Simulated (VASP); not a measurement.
# Al32H (a cell with a defect) in VASP: single point with PBE

Aim: the single point of Al32H (a cell with a defect) with PBE.

Program: VASP 6.6.1. These are calculated values, not measurements. Logs are shortened: lines on timing, memory, paths and dates and some standing lists are left out, and cuts for length are marked.

## 1. The cell of the first run

The cell holds a defect, 33 atoms: a = 8.100 Å, b = 8.100 Å, c = 8.100 Å, α = 90.00°, β = 90.00°, γ = 90.00°.

## 2. Single point, PBE

INCAR reads:

```
SYSTEM = Al32H
PREC = Accurate
ENCUT = 400
EDIFF = 1E-6
ISMEAR = 0
SIGMA = 0.05
LREAL = Auto
LASPH = .TRUE.
NELM = 120
ALGO = Normal
ISIF = 2
LWAVE = .FALSE.
LCHARG = .FALSE.
GGA = PE
NBANDS = 70
GGA_COMPAT = .FALSE.
```

KPOINTS reads:

```
Automatic mesh
0
G
  2 2 2
  0 0 0
```

POSCAR reads:

```
Al32H
1.0
    8.1000000000      0.0000000000      0.0000000000
    0.0000000000      8.1000000000      0.0000000000
    0.0000000000      0.0000000000      8.1000000000
Al H
32 1
Direct
    0.5000233333     -0.0027630864      0.0002001235
    0.7482275309      0.2500709877      0.0002330864
    0.7476950617     -0.0023350617      0.2523369136
    0.0006640741     -0.0018187654      0.0002275309
    0.2515803704      0.2500670370      0.0002202469
    0.5000300000      0.5027553086      0.0002039506
    0.7471518519      0.7500011111      0.0001827160
    0.2524653086     -0.0024164198      0.2524530864
    0.5000377778      0.2500633333      0.2527423457
    0.7476793827      0.5023623457      0.2523633333
    0.5002087654      0.0047496296      0.5000718519
    0.7471592593      0.2500556790      0.5000039506
    0.7477688889     -0.0022376543      0.7477623457
    0.0006600000      0.5018041975      0.0002260494
    0.2527308642      0.7500076543      0.0002155556
    0.0006553086      0.2500682716      0.2517727160
    0.2524669136      0.5024292593      0.2524488889
    0.5002003704      0.7500206173      0.2455711111
    0.0005803704     -0.0028201235      0.5000133333
    0.2527235802      0.2500656790      0.5000256790
    0.5002048148      0.4953956790      0.5000703704
    0.7552586420      0.7500237037      0.5000788889
    0.2524388889     -0.0024206173      0.7475977778
    0.5000158025      0.2500596296      0.7472313580
    0.7477430864      0.5022696296      0.7477312346
    0.0006007407      0.7500054321      0.2528061728
    0.0005903704      0.5028120988      0.5000155556
    0.2460739506      0.7500195062      0.5000649383
    0.0006686420      0.2500698765      0.7481779012
    0.2524503704      0.5024379012      0.7475974074
    0.5002134568      0.7500220988      0.7549053086
    0.0005680247      0.7500032099      0.7471666667
    0.5028556790      0.7502165432      0.5007390123
```

Potentials or basis: VASP PAW PBE potentials, release 64 (Al, H).

On the command line:

```bash
> cat potpaw_PBE.64/Al/POTCAR potpaw_PBE.64/H/POTCAR > POTCAR
> mpirun -np 1 vasp_std > vasp.out
```

OUTCAR:

```text
SYSTEM = Al32H
   PREC = Accurate
   ENCUT = 400
   EDIFF = 1E-6
   ISMEAR = 0
   LREAL = Auto
   LASPH = .TRUE.
   NELM = 120
   ISIF = 2
   GGA = PE

 ion  position               nearest neighbor table
   1  0.500  0.997  0.000-  31 2.82  18 2.82   7 2.83  15 2.83   3 2.86   8 2.86  13 2.86  23 2.86
                             2 2.87   5 2.87   9 2.89  24 2.90
   2  0.748  0.250  0.000-   9 2.87   6 2.87   1 2.87  24 2.87  16 2.89  14 2.89   4 2.89  10 2.89
                            29 2.89   3 2.89  25 2.89  13 2.89
   3  0.748  0.998  0.252-  18 2.84  11 2.84  22 2.84   1 2.86   7 2.86   9 2.86  12 2.86  19 2.87
                            26 2.87   2 2.89   4 2.89  16 2.89
   4  0.001  0.998  0.000-  15 2.87  26 2.87  32 2.87   7 2.87   5 2.88  16 2.88  29 2.89   8 2.89
                             2 2.89  23 2.89   3 2.89  13 2.89
   5  0.252  0.250  0.000-   9 2.87   6 2.87   1 2.87  24 2.87  16 2.88  14 2.88   4 2.88  29 2.88
                            17 2.89   8 2.89  30 2.89  23 2.89
   6  0.500  0.503  0.000-  31 2.82  18 2.82   7 2.83  15 2.83  10 2.86  17 2.86  25 2.86  30 2.86
                             2 2.87   5 2.87   9 2.89  24 2.90
   7  0.747  0.750  0.000-  31 2.82  18 2.82   1 2.83   6 2.83   3 2.86  10 2.86  13 2.86  25 2.86
                             4 2.87  14 2.87  26 2.90  32 2.90
   8  0.252  0.998  0.252-  28 2.84  18 2.84  11 2.84  26 2.86  19 2.86   1 2.86  15 2.86   9 2.86
                            20 2.86   4 2.89  16 2.89   5 2.89
   9  0.500  0.250  0.253-  11 2.82  21 2.82  12 2.83  20 2.83  17 2.86  10 2.86   8 2.86   3 2.86
[... 32 lines left out ...]
                            27 2.87   2 2.89  29 2.89  14 2.89
  26  0.001  0.750  0.253-  22 2.82  28 2.82  19 2.83  27 2.83  17 2.86   8 2.86  10 2.87   3 2.87
                             4 2.87  14 2.87  15 2.89   7 2.90
  27  0.001  0.503  0.500-  22 2.82  28 2.82  32 2.83  26 2.83  30 2.86  17 2.86  25 2.87  10 2.87
                            29 2.87  16 2.87  20 2.89  12 2.90
  28  0.246  0.750  0.500-  33 2.08  32 2.82  19 2.82  27 2.82  26 2.82  23 2.84  30 2.84   8 2.84
                            17 2.84  18 2.91  21 2.91  11 2.91  31 2.92
  29  0.001  0.250  0.748-  20 2.87  27 2.87  19 2.87  12 2.87   5 2.88  14 2.89   4 2.89  30 2.89
                            23 2.89   2 2.89  25 2.89  13 2.89
  30  0.252  0.502  0.748-  28 2.84  21 2.84  31 2.84  27 2.86  32 2.86  24 2.86  20 2.86   6 2.86
                            15 2.87  29 2.89  14 2.89   5 2.89
  31  0.500  0.750  0.755-  33 2.06   7 2.82   1 2.82   6 2.82  15 2.82  25 2.84  13 2.84  23 2.84
                            30 2.84  28 2.92  21 2.92  11 2.92  22 2.92
  32  0.001  0.750  0.747-  22 2.82  28 2.82  19 2.83  27 2.83  23 2.86  30 2.86  13 2.87  25 2.87
                             4 2.87  14 2.87  15 2.89   7 2.90
  33  0.503  0.750  0.501-  22 2.04  31 2.06  11 2.06  21 2.06  18 2.07  28 2.08

  LATTYP: Found a simple cubic cell.
 ALAT       =     8.1000000000

  Lattice vectors:

 A1 = (   8.1000000000,   0.0000000000,   0.0000000000)
 A2 = (   0.0000000000,   8.1000000000,   0.0000000000)
 A3 = (   0.0000000000,   0.0000000000,   8.1000000000)

Analysis of symmetry for initial positions (statically):
=====================================================================
 Subroutine PRICEL returns:
 Original cell was already a primitive cell.

 Routine SETGRP: Setting up the symmetry group for a
 simple cubic supercell.

 Subroutine GETGRP returns: Found  1 space group operations
 (whereof  1 operations were pure point group operations)
 out of a pool of 48 trial point group operations.

The static configuration has the point symmetry C_1 .

Analysis of symmetry for dynamics (positions and initial velocities):
=====================================================================
 Subroutine PRICEL returns:
 Original cell was already a primitive cell.

 Routine SETGRP: Setting up the symmetry group for a
 simple cubic supercell.

 Subroutine GETGRP returns: Found  1 space group operations
 (whereof  1 operations were pure point group operations)
 out of a pool of 48 trial point group operations.

The dynamic configuration has the point symmetry C_1 .

 Subroutine INISYM returns: Found  1 space group operations
 (whereof  1 operations are pure point group operations),
 and found     1 'primitive' translations

----------------------------------------------------------------------------------------

                                     Primitive cell

  volume of cell :     531.4410

  direct lattice vectors                    reciprocal lattice vectors
[... 88 lines left out ...]
  Cartesian coordinates                     Fractional coordinates (reciprocal lattice)
     0.061728395  0.000000000  0.000000000     0.500000000  0.000000000  0.000000000
     0.000000000  0.061728395  0.000000000     0.000000000  0.500000000  0.000000000
     0.000000000  0.000000000  0.061728395     0.000000000  0.000000000  0.500000000

  Length of vectors
     0.061728395  0.061728395  0.061728395

  Shift w.r.t. Gamma in fractional coordinates (k-lattice)
     0.000000000  0.000000000  0.000000000

 Subroutine IBZKPT returns following result:
 ===========================================

 Found      8 irreducible k-points:

 Following reciprocal coordinates:
            Coordinates               Weight
  0.000000  0.000000  0.000000      1.000000
  0.500000  0.000000  0.000000      1.000000
  0.000000  0.500000  0.000000      1.000000
  0.000000  0.000000  0.500000      1.000000
  0.500000  0.500000  0.000000      1.000000
  0.000000  0.500000  0.500000      1.000000
  0.500000  0.000000  0.500000      1.000000
  0.500000  0.500000  0.500000      1.000000
   k-points           NKPTS =      8   k-points in BZ     NKDIM =      8   number of bands    NBANDS=     70
   number of dos      NEDOS =    301   number of ions     NIONS =     33
   total plane-waves  NPLWV = 157464
   dimension x,y,z NGX =    54 NGY =   54 NGZ =   54
   dimension x,y,z NGXF=   108 NGYF=  108 NGZF=  108
   ions per type =              32   1
   NGX,Y,Z   is equivalent  to a cutoff of  11.08, 11.08, 11.08 a.u.
   NGXF,Y,Z  is equivalent  to a cutoff of  22.17, 22.17, 22.17 a.u.
 SYSTEM =  Al32H
   PREC   = accura    normal or accurate (medium, high low for compatibility)
   ISTART =      0    job   : 0-new  1-cont  2-samecut
   ICHARG =      2    charge: 1-file 2-atom 10-const
   ISPIN  =      1    spin polarized calculation?
   LNONCOLLINEAR =      F non collinear calculations
   LSORBIT =      F    spin-orbit coupling
   LASPH  =      T    aspherical Exc in radial PAW
   ENCUT  =  400.0 eV  29.40 Ry    5.42 a.u.  13.21 13.21 13.21*2*pi/ulx,y,z
   NELM   =    120;   NELMIN=  2; NELMDL= -5     # of ELM steps
   EDIFF  = 0.1E-05   stopping-criterion for ELM
   LREAL  =      T    real-space projection
   EDIFFG = 0.1E-04   stopping-criterion for IOM
   NSW    =      0    number of steps for IOM
   IBRION =     -1    ionic relax: 0-MD 1-quasi-New 2-CG
   NFREE  =      0    steps in history (QN), initial steepest desc. (CG)
   ISIF   =      2    stress and relaxation
   ISYM   =      2    0-nonsym 1-usesym 2-fastsym
   POTIM  = 0.5000    time-step for ionic-motion
   TEBEG  =    0.0;   TEEND  =   0.0 temperature during run
   PSTRESS=    0.0 pullay stress
   NELECT =      97.0000    total number of electrons
   NUPDOWN=      -1.0000    fix difference up-down
   EMIN   =  10.00;   EMAX   =-10.00  energy-range for DOS
   EFERMI =   0.00;   METHOD = LEGACY
   ISMEAR =     0;   SIGMA  =   0.05  broadening in eV -4-tet -1-fermi 0-gaus
   EFERMI_NEDOS =   21; number of points for ismear=-14 and -15
   IALGO  =     38    algorithm
   IMIX   =      4    mixing-type and parameters
     AMIX     =   0.40;   BMIX     =  1.00
     AMIX_MAG =   1.60;   BMIX_MAG =  1.00
  volume/ion in A,a.u.               =      16.10       108.68
  Fermi-wavevector in a.u.,A,eV,Ry     =   0.928639  1.754874 11.733269  0.862371
  Thomas-Fermi vector in A             =   2.054837
   LORBIT       =      0    0 simple, 1 ext, 2 COOP (PROOUT), +10 PAW based schemes
   GGA     = PE    functional components
   LHFCALC =     F    Hartree Fock is set to
   AEXX    =    0.0000 exact exchange contribution
   IVDW    =     0    specifies the selected vdW correction
   LEPSILON=     F    determine dielectric tensor
   LRPA    =     F    only Hartree local field effects (RPA)
 non-spin polarized calculation
 Gauss-broadening in eV      SIGMA  =   0.05
  energy-cutoff  :      400.00
  volume of cell :      531.44
 maximum number of plane-waves:      9771
 NGX is ok and might be reduce to    54

 number of electron      97.0000001 magnetization

 Free energy of the ion-electron system (eV)
  ---------------------------------------------------
  ext. energy  EPLUGINS =         0.00000000
  ---------------------------------------------------
  free energy    TOTEN  =      -122.33242754 eV

  energy without entropy =     -122.29779012  energy(sigma->0) =     -122.31510883

 E-fermi :   7.6169     XC(G=0): -10.1954

 val. band max:        7.5816843723   @ k =   0.0000   0.5000   0.5000
 cond. band min:       7.6492712756   @ k =   0.0000   0.5000   0.0000
 fundamental gap:      0.0675869033
 Fermi energy:         7.6169019011

 k-point     1 :       0.0000    0.0000    0.0000
  band No.  band energies     occupation
      1      -3.2958      2.00000
      2      -1.6294      2.00000
      3      -0.9247      2.00000
      4      -0.9241      2.00000
      5      -0.9033      2.00000
      6      -0.9032      2.00000
[... 493 lines left out ...]
     59      11.3238      0.00000
     60      11.3239      0.00000
 [bands above 60 left out]

------------------------ aborting loop because EDIFF is reached ----------------------------------------

  FORCE on cell =-STRESS in cart. coord.  units (eV):
  Direction    XX          YY          ZZ          XY          YZ          ZX
  --------------------------------------------------------------------------------------
  -------------------------------------------------------------------------------------
  Total        1.5125176      1.5214566      1.5224077     -0.0000066      0.0005261     -0.0003960
  in kB        4.5599066      4.5868557      4.5897233     -0.0000198      0.0015860     -0.0011938
  external PRESSURE =       4.5788285 kB  Pullay stress =       0.0000000 kB

 VOLUME and BASIS-vectors are now :
 -----------------------------------------------------------------------------
  energy-cutoff  :      400.00
  volume of cell :      531.44
      direct lattice vectors                 reciprocal lattice vectors
     8.100000000  0.000000000  0.000000000     0.123456790  0.000000000  0.000000000
     0.000000000  8.100000000  0.000000000     0.000000000  0.123456790  0.000000000
     0.000000000  0.000000000  8.100000000     0.000000000  0.000000000  0.123456790

 POSITION                                       TOTAL-FORCE (eV/Angst)
 -----------------------------------------------------------------------------------
      4.05019      8.07762      0.00162        -0.000856      0.015930     -0.001055
      6.06064      2.02558      0.00189        -0.006016     -0.000216     -0.001141
      6.05633      8.08109      2.04393         0.010658      0.007133     -0.004490
      0.00538      8.08527      0.00184        -0.002241     -0.004307     -0.000951
      2.03780      2.02554      0.00178         0.010727     -0.000275     -0.001016
      4.05024      4.07232      0.00165        -0.000956     -0.014832     -0.001198
[... 25 lines left out ...]
      0.00460      6.07503      6.05205        -0.003127     -0.000072      0.017066
      4.07313      6.07675      4.05599        -0.004521     -0.000118     -0.000340
 -----------------------------------------------------------------------------------
    total drift:                               -0.001579     -0.000473     -0.001282

  FREE ENERGIE OF THE ION-ELECTRON SYSTEM (eV)
  ---------------------------------------------------
  free  energy   TOTEN  =      -122.3324275376 eV

  energy  without entropy=     -122.2977901221  energy(sigma->0) =     -122.31510883
```

It took 6.1 min on 1 thread of Intel Xeon 8259CL, shared host; peak memory 0.44 GiB.

What came out:

| Property | Result |
| --- | --- |
| Free energy | -122.3324 eV |
| Pressure | 0.5 GPa |
| Largest force | 0.019 eV/Å |
| Band gap on the k mesh | zero (an odd number of electrons rules out a gap without spin polarisation) |

Forces in eV/Å, atoms in the order of the input:
```
Al  -0.001  0.016 -0.001
Al  -0.006  0.000 -0.001
Al   0.011  0.007 -0.004
Al  -0.002 -0.004 -0.001
Al   0.011  0.000 -0.001
Al  -0.001 -0.015 -0.001
Al   0.019  0.000 -0.001
Al  -0.007  0.013 -0.010
Al  -0.001 -0.001 -0.012
Al   0.012 -0.007 -0.005
Al   0.001 -0.011  0.001
Al   0.018  0.000  0.000
Al   0.008  0.004  0.005
Al  -0.002  0.005 -0.001
Al  -0.010  0.000 -0.002
Al  -0.003  0.000  0.006
Al  -0.008 -0.013 -0.011
Al   0.002  0.000  0.006
Al  -0.004  0.017  0.000
Al  -0.010 -0.001 -0.001
Al   0.002  0.010  0.001
Al  -0.011  0.000  0.001
Al  -0.005  0.012  0.012
Al  -0.001  0.000  0.016
Al   0.008 -0.004  0.006
Al  -0.004  0.000 -0.013
Al  -0.004 -0.016  0.000
Al   0.003  0.000  0.001
Al  -0.003  0.000 -0.005
Al  -0.006 -0.011  0.013
Al   0.002  0.000 -0.011
Al  -0.003  0.000  0.017
H   -0.005  0.000  0.000
```

Caveat: the k points lie up to 0.39 Å⁻¹ apart, too coarse for converged energies and pressures of a metal.

The gap in the log of VASP goes by the Fermi energy; the results here count the filled bands.